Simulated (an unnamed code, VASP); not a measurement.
One calculation of TiAl, two programs

```
Ti Al
1.0
     3.12409    0.00000    0.00000
     0.00000    3.12409    0.00000
     0.00000    0.00000    3.12409
Ti Al
1 1
Direct
  0.00000 0.00000 0.00000
  0.50000 0.50000 0.50000
```

Alike in both runs: functional LDA; k mesh 14 × 14 × 14; occupations gaussian, width 0.1 eV; no spin polarisation.

The unnamed code relaxed the structure, and its values are those at the end. VASP's run is a single point on that final structure, the one shown.

```csv
,VASP,unnamed code
version,VASP 6.6.1,unnamed code
potentials or method,"VASP PAW LDA potentials, release 64 (Ti_sv, Al), cutoff 520 eV","scalar-relativistic, plane waves, PAW"
valence electrons in the cell,15,15
```

|  | VASP | unnamed code | unnamed code less VASP |
| --- | --- | --- | --- |
| gap on the k mesh at the Fermi level (eV) | none | none | - |
| pressure (GPa) | 0.2 | 0.0 | -0.19 |

LDA's correlation is that of Perdew and Zunger in VASP and of Perdew and Wang (1992) in the unnamed code. A gap of «none» marks a metal or a gap that the smearing closes.

Run times:

- unnamed code: 5.3 s of wall time on 1 thread of an AMD EPYC 9R45 (Zen 5), started by `dft run input.yaml --threads 1 --pin off --max-ram 2048MiB --backend cpu --events-out ev --progress --plain --runs-dir out`.

Each run was timed once on a shared host, so it is rough. The unnamed code's time covers its whole relaxation, of 5 steps. The unnamed code was a development build.
